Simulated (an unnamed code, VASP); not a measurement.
MoS2 in VASP and in the unnamed code

INCAR

```
PREC = Accurate ; ENCUT = 400
EDIFF = 1E-6 ; ISMEAR = 0
SIGMA = 0.04 ; LREAL = F
LASPH = T ; NELM = 120
ALGO = Normal ; ISIF = 2
LWAVE = F ; LCHARG = F
LDIPOL = T ; IDIPOL = 3
DIPOL = 0.5 0.5 0.641 ; GGA = PS
IVDW = 12 ; NBANDS = 20
GGA_COMPAT = F ; NELMDL = -8
```

KPOINTS

```
Automatic mesh
0
Gamma
  12 12 1
```

File POSCAR:

```
MoS2
1.0
    3.1168847833      0.0000000000      0.0000000000
   -1.5584423917      2.6993014030      0.0000000000
    0.0000000000      0.0000000000     25.0810450534
S Mo
2 1
Direct
    0.6666666667      0.3333333333      0.5784848016
    0.6666666667      0.3333333333      0.7039812856
    0.0000000000      1.0000000000      0.6415865204
```

Input for the unnamed code:

```yaml
crystal:
  lattice:
    - [3.1168847833, 0.0, 0.0]
    - [-1.5584423917, 2.699301403, 0.0]
    - [0.0, 0.0, 25.0810450534]
  atoms:
    - { symbol: S, position: [0.6666666667, 0.3333333333, 0.5784848016] }
    - { symbol: Mo, position: [0.0, 1.0, 0.6415865204] }
    - { symbol: S, position: [0.6666666667, 0.3333333333, 0.7039812856] }
basis:
  ecutwfc: 420
kpoints:
  mp_grid: { grid: [12, 12, 1] }
hamiltonian:
  xc: pbesol
  dispersion: d3bj
  pseudopotentials: { kind: paw, paw: { folder: soft_1 } }
scf:
  occupations: { method: gaussian, width: 0.04 }
  n_extra_bands: 7
  max_iter: 160
output:
  forces: true
  eigenvalues: true
  write_density: true
  write_potential: true
  elf: true
  volumetric_format: npy
efield:
  axis: 3
  dipole_correction: true
```

Alike in both runs: task single point; functional PBEsol; dispersion D3(BJ); k mesh 12 × 12 × 1; occupations gaussian, width 0.04 eV; no spin polarisation.

|  | VASP | unnamed code |
| --- | --- | --- |
| version | VASP 6.6.1 | unnamed code |
| potentials or method | VASP PAW PBE potentials, release 64 (S, Mo_sv), cutoff 400 eV | scalar-relativistic, plane waves, PAW |
| valence electrons in the cell | 26 | 26 |

The unnamed code gave:

| Property | Result |
| --- | --- |
| gap on the k mesh at the Fermi level (eV) | 1.88 |
| least direct gap on the mesh (eV) | 1.91 |
| rms of the force components (eV/Å) | 0.144 |

Task: Which values does VASP return?

Result: gap on the k mesh at the Fermi level (eV): 1.89; least direct gap on the mesh (eV): 1.92; rms of the force components (eV/Å): 0.143.

VASP's potentials were made for PBE, not for PBEsol, and the unnamed code warns of the same on its side. The unnamed code's warnings: xc potential rough in thin density.

Run times:

|  | VASP | unnamed code |
| --- | --- | --- |
| wall time | not given | 3.1 s |
| run on | 1 core | 2 threads |
| processor | Intel Xeon 6975P-C | Intel Xeon 6975P-C (Granite Rapids) |
| launch command | `mpirun -np 1 vasp_std > vasp.out` | `dft run input.yaml --threads 2 --pin off --max-ram 5120MiB --backend cpu --events-out ev --progress --plain --runs-dir out` |

Each time is that of a single run on a shared host, so it is rough. A time includes anything else that the run computed. The unnamed code was a development build. These times show the scale of the cost.
